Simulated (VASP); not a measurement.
Crystal: Ba.

```xyz
1
Lattice="0.0000 2.5486 2.5486 2.5486 0.0000 2.5486 2.5486 2.5486 0.0000" Properties=species:S:1:pos:R:3 pbc="T T T"
Ba    0.0000    0.0000    0.0000
```

This isn't the form of Ba at room conditions, which is bcc.

| Property | Result |
| --- | --- |
| Program | VASP 6.6.1 |
| Task | relaxation of cell and atoms |
| Functional | PBE |
| Potentials or basis | VASP PAW PBE potentials, release 64 (Ba_sv) |
| Cutoff | 500 eV |
| k mesh | 6 × 6 × 6 |
| Occupations | gaussian, width 0.1 eV |
| Spin | no spin polarisation |

At the start: pressure 14.6 GPa; volume 33.11 Å³/atom.

Task: Where does the relaxation end?

Result: Over 5 steps the energy falls by 870.2 meV/atom and the volume is 63.60 Å³/atom (+92.1 %); space group Fm-3m (No. 225, to 0.1 Å) before and after.

The path:
| step | energy change (eV) | largest force (eV/Å) | pressure (GPa) | volume (Å³) |
| --- | --- | --- | --- | --- |
| 1 | 0.0000 | 0.0000 | 14.56 | 33.11 |
| 2 | -0.7657 | 0.0000 | 2.97 | 49.72 |
| 3 | -0.8598 | 0.0000 | 0.71 | 58.55 |
| 4 | -0.8695 | 0.0000 | 0.17 | 62.25 |
| 5 | -0.8702 | 0.0000 | 0.01 | 63.60 |

Final structure:
```yaml
crystal:
  lattice:
    - [0.00000, 3.16820, 3.16820]
    - [3.16820, 0.00000, 3.16820]
    - [3.16820, 3.16820, 0.00000]
  atoms:
    - { symbol: Ba, position: [0.00000, 0.00000, 0.00000] }
```

Caveat: the volume moved by over 15 % at a fixed basis, so the end points are rough.

Cost: the PBE cell relaxation behind this took 25 s of wall time on one MPI rank of AMD EPYC 7R13 (Zen 3). Command: `mpirun -np 1 vasp_std > vasp.out`. The host was shared with other jobs, which can slow a run.
